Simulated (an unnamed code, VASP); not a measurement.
# Two plane-wave programs on CaPdC4N4

The input INCAR:

```
ALGO     = Normal         # electronic algorithm
EDIFF    = 1E-6           # SCF threshold, eV
ENCUT    = 520            # plane-wave cutoff, eV
GGA      = PE             # functional
ISIF     = 2              # what is computed and relaxed
ISMEAR   = 0              # smearing method
ISPIN    = 2              # spin polarisation
LASPH    = True           # aspherical terms in the spheres
LCHARG   = True           # write CHGCAR
LELF     = True           # ELF
LMAXMIX  = 4              # l up to which the mixer works
LORBIT   = 11             # projections on sites
LREAL    = False          # projectors in reciprocal space
LVHAR    = True         
LWAVE    = False          # write WAVECAR
MAGMOM   = 0 1 0 0 0 0 0 0 0 0 # initial moments
NBANDS   = 43             # bands
NELM     = 150            # most SCF steps
PREC     = Accurate       # precision mode
SIGMA    = 0.1            # smearing width, eV
```

File KPOINTS:

```
k-points
0
Gamma
  4 4 4
```

The input POSCAR:

```
CaPdC4N4
1.0
    6.1268410600      0.0000000000      0.0000000000
    0.0000000000      6.1268410600      0.0000000000
    0.0000000000      0.0000000000      6.1268410600
Ca Pd C N
1 1 4 4
Direct
    0.0000000000      0.0000000000      0.0000000000
    0.5000000000      0.5000000000      0.5000000000
    0.1984545800      0.1984545800      0.1984545800
    0.1984545800      0.8015454200      0.8015454200
    0.8015454200      0.1984545800      0.8015454200
    0.8015454200      0.8015454200      0.1984545800
    0.3087071200      0.3087071200      0.3087071200
    0.3087071200      0.6912928800      0.6912928800
    0.6912928800      0.3087071200      0.6912928800
    0.6912928800      0.6912928800      0.3087071200
```

Input for the unnamed code:

```yaml
crystal:
  lattice:
    - [6.12684106, 0.0, 0.0]
    - [0.0, 6.12684106, 0.0]
    - [0.0, 0.0, 6.12684106]
  atoms:
    - { symbol: Ca, position: [0.0, 0.0, 0.0] }
    - { symbol: Pd, position: [0.5, 0.5, 0.5], spin: 1.0 }
    - { symbol: C, position: [0.19845458, 0.19845458, 0.19845458] }
    - { symbol: C, position: [0.19845458, 0.80154542, 0.80154542] }
    - { symbol: C, position: [0.80154542, 0.19845458, 0.80154542] }
    - { symbol: C, position: [0.80154542, 0.80154542, 0.19845458] }
    - { symbol: "N", position: [0.30870712, 0.30870712, 0.30870712] }
    - { symbol: "N", position: [0.30870712, 0.69129288, 0.69129288] }
    - { symbol: "N", position: [0.69129288, 0.30870712, 0.69129288] }
    - { symbol: "N", position: [0.69129288, 0.69129288, 0.30870712] }
basis:
  ecutwfc: 420
kpoints:
  mp_grid: { grid: [4, 4, 4] }
hamiltonian:
  xc: pbe
scf:
  occupations: { method: gaussian, width: 0.1 }
  lower_state_search: "off"
output:
  forces: true
  stress: true
  eigenvalues: true
  populations: true
magnetization:
  spin_polarized: true
```

Alike in both runs: task single point; functional PBE; k mesh 4 × 4 × 4; occupations gaussian, width 0.1 eV; collinear spin.

```csv
,VASP,unnamed code
version,VASP 6.6.1,unnamed code
potentials or method,"VASP PAW PBE potentials, release 64 (Ca_sv, Pd, C, N)","scalar-relativistic, plane waves, PAW"
plane-wave cutoff (eV),520,420
valence electrons in the cell,56,64
```

|  | VASP | unnamed code | unnamed code less VASP |
| --- | --- | --- | --- |
| gap on the k mesh at the Fermi level (eV) | none | none | - |
| pressure (GPa) | 10.2 | 9.8 | -0.35 |
| rms of the force components (eV/Å) | 1.262 | 1.386 | +0.1242 |
| net moment per atom (μB) | 0.20 | 0.20 | 0.000 |
| size of the moment on the site where the two differ most (μB) | 1.25 | 1.02 | -0.229 |

Site moments also hang on the region over which each program counts them. Atom by atom the forces differ by 0.191 eV/Å (rms over components). A gap of «none» marks a metal or a gap that the smearing closes. With one functional, cell and mesh, what is left measures potentials, basis and numerics. VASP's potentials hold 56 valence electrons a cell and the unnamed code's 64, so a difference there can come from the potentials and not from the codes.

Noted on VASP's run: the standard files for N, O and F lose accuracy on very short bonds.

How long it took:

- unnamed code: 14 s of wall time on 1 thread of an Intel Xeon 6975P-C (Granite Rapids), started by `dft run input.yaml --threads 1 --pin off --max-ram 2560MiB --backend cpu --events-out ev --progress --plain --runs-dir out`.

Each run was timed once on a shared host, so it is rough. A time includes anything else that the run computed. The unnamed code was a development build.
